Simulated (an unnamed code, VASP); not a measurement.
# One calculation of HfO2, two programs

```
Hf O
1.0
    -3.60430    0.00000    0.00000
     0.00000   -3.60430    0.00000
     0.00000    0.00000   13.52793
Hf O
4 8
Direct
  0.50000 0.50000 0.15697
  0.50000 0.50000 0.54609
  0.00000 0.00000 0.35153
  0.00000 0.00000 0.74065
  0.00000 0.50000 0.23217
  0.00000 0.50000 0.62129
  0.50000 0.00000 0.27633
  0.50000 0.00000 0.66545
  0.50000 0.00000 0.08177
  0.50000 0.00000 0.47089
  0.00000 0.50000 0.03761
  0.00000 0.50000 0.42673
```

Alike in both runs: task single point; functional PBE; k mesh 6 × 6 × 2; occupations gaussian, width 0.05 eV; no spin polarisation.

|  | VASP | unnamed code |
| --- | --- | --- |
| version | VASP 6.6.1 | unnamed code |
| potentials or method | VASP PAW PBE potentials, release 64 (Hf_pv, O) | scalar-relativistic, plane waves, PAW |
| plane-wave cutoff (eV) | 520 | 420 |
| valence electrons in the cell | 88 | 152 |

|  | VASP | unnamed code | unnamed code less VASP |
| --- | --- | --- | --- |
| gap on the k mesh at the Fermi level (eV) | none | none | - |
| pressure (GPa) | -6.3 | -4.3 | +2.09 |
| traceless stress, the component that is largest in VASP (GPa) | 0.82 | 0.98 | +0.156 |
| rms of the force components (eV/Å) | 0.827 | 0.825 | -0.0026 |

Atom by atom the forces differ by 0.052 eV/Å (rms over components). A gap of «none» marks a metal or a gap that the smearing closes. VASP's potentials hold 88 valence electrons a cell and the unnamed code's 152, so a difference there can come from the potentials and not from the codes.

Neither program's run includes spin-orbit coupling.

Run times:

- unnamed code: 30 s of wall time on 2 threads of an Arm Neoverse V2, started by `dft run input.yaml --threads 2 --pin off --max-ram 5120MiB --backend cpu --events-out ev --progress --plain --runs-dir out`.

Each time is that of a single run on a shared host, so it is rough. A time includes anything else that the run computed. The unnamed code was a development build.
